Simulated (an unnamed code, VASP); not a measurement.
**TiAl3 in VASP and in the unnamed code**

```xyz
4
Lattice="3.9483 0.0000 0.0000 0.0000 3.9483 0.0000 0.0790 0.0000 3.9483" Properties=species:S:1:pos:R:3 pbc="T T T"
Ti    0.0000    0.0000    0.0000
Al    1.9742    1.9742    0.0000
Al    2.0137    0.0000    1.9742
Al    0.0395    1.9742    1.9742
```

Change from the starting cell: shear of c along a, cell held, atoms relaxed: +2.0 %.

Alike in both runs: task single point; functional PBEsol; k mesh 14 × 14 × 14; occupations gaussian, width 0.1 eV; no spin polarisation.

```csv
,VASP,unnamed code
version,VASP 6.6.1,unnamed code
potentials or method,"VASP PAW PBE potentials, release 64 (Ti_sv, Al)","scalar-relativistic, plane waves, PAW"
plane-wave cutoff (eV),520,420
valence electrons in the cell,21,21
```

```tsv
	VASP	unnamed code	unnamed code less VASP
gap on the k mesh at the Fermi level (eV)	none	none	-
pressure (GPa)	0.1	0.1	-0.04
traceless stress, the component that is largest in VASP (GPa)	-1.68	-1.67	+0.009
```

VASP's potentials were made for PBE, not for PBEsol. A gap of «none» marks a metal or a gap that the smearing closes. The functional is the same, so the differences come from potentials, cutoffs and numerics.

Run times:

|  | VASP | unnamed code |
| --- | --- | --- |
| wall time | not given | 35 s |
| run on | 1 core | 1 thread |
| processor | AMD EPYC 9755 | Intel Xeon Platinum 8259CL (Skylake/Cascade Lake) |
| launch command | `mpirun -np 1 vasp_std > vasp.out` | `dft run input.yaml --threads 1 --pin off --max-ram 2560MiB --backend cpu --events-out ev --progress --plain --runs-dir out` |

Each run was timed once on a host shared with other jobs, which can slow it. A run may also have computed things that aren't shown. The unnamed code was a development build. These times show the scale of the cost.
